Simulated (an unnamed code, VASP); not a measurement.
**TaO3: VASP beside the unnamed code**

Contents of INCAR:

```
ALGO = Normal
DIPOL = 0.5 0.5 0.290
EDIFF = 1E-6
ENCUT = 520
GGA = PE
GGA_COMPAT = False
IDIPOL = 3
ISIF = 2
ISMEAR = 0
ISPIN = 2
IVDW = 12
LASPH = True
LCHARG = False
LDIPOL = True
LMAXMIX = 4
LORBIT = 11
LREAL = False
LWAVE = False
MAGMOM = 0 0 0 2
NBANDS = 26
NELM = 200
NELMDL = -8
PREC = Accurate
SIGMA = 0.1
```

The input KPOINTS:

```
k-points
0
Gamma
  9 9 1
```

The input POSCAR:

```
TaO3
1.0
    3.0283507987      0.0000000000      0.0000000000
   -1.5141753994      2.6226287233      0.0000000000
    0.0000000000      0.0000000000     19.2525760668
Ta O
1 3
Direct
    0.0000000000      0.0000000000      0.2662650450
    0.3333333333      0.6666666667      0.3247656856
    0.6666666667      0.3333333333      0.2077644044
    0.8888888889      0.1111111111      0.3632021005
```

Input for the unnamed code:

```yaml
crystal:
  lattice:
    - [3.0283507987, 0.0, 0.0]
    - [-1.5141753994, 2.6226287233, 0.0]
    - [0.0, 0.0, 19.2525760668]
  atoms:
    - { symbol: Ta, position: [0.0, 0.0, 0.266265045] }
    - { symbol: O, position: [0.3333333333, 0.6666666667, 0.3247656856] }
    - { symbol: O, position: [0.6666666667, 0.3333333333, 0.2077644044] }
    - { symbol: O, position: [0.8888888889, 0.1111111111, 0.3632021005], spin: 2.0 }
basis:
  ecutwfc: 420
kpoints:
  mp_grid: { grid: [9, 9, 1] }
hamiltonian:
  xc: pbe
  pseudopotentials: { kind: paw, paw: { folder: soft_1 } }
  dispersion: d3bj
scf:
  occupations: { method: gaussian, width: 0.1 }
output:
  forces: true
  eigenvalues: true
  populations: true
magnetization:
  spin_polarized: true
efield:
  axis: 3
  dipole_correction: true
  ramp_width: 0.04
```

Alike in both runs: task single point; functional PBE; dispersion D3(BJ); k mesh 9 × 9 × 1; occupations gaussian, width 0.1 eV; collinear spin.

|  | VASP | unnamed code |
| --- | --- | --- |
| version | VASP 6.6.1 | unnamed code |
| potentials or method | VASP PAW PBE potentials, release 64 (Ta_pv, O), cutoff 520 eV | scalar-relativistic, plane waves, PAW |
| valence electrons in the cell | 29 | 31 |

VASP gave:

* gap on the k mesh at the Fermi level (eV): none
* rms of the force components (eV/Å): 0.902
* net moment per atom (μB): 0.10
* size of the moment on the site where the two differ most (μB): 0.11

Q: What did the unnamed code give for the same quantities?

A: gap on the k mesh at the Fermi level (eV): none; rms of the force components (eV/Å): 0.929; net moment per atom (μB): 0.10; size of the moment on the site where the two differ most (μB): 0.05.

Site moments also hang on the region over which each program counts them. Atom by atom the forces differ by 0.094 eV/Å (rms over components). A gap of «none» marks a metal or a gap that the smearing closes. VASP's potentials hold 29 valence electrons a cell and the unnamed code's 31, so a difference there can come from the potentials and not from the codes.

Spin-orbit coupling is off throughout.

Run times:

- unnamed code: 30 s of wall time on 1 thread of an Arm Neoverse V1, started by `dft run input.yaml --threads 1 --pin off --max-ram 3072MiB --backend cpu --events-out ev --progress --plain --runs-dir out`.

Each run was timed once on a shared host, so it is rough. A time includes anything else that the run computed. The unnamed code was a development build. These times show the scale of the cost.
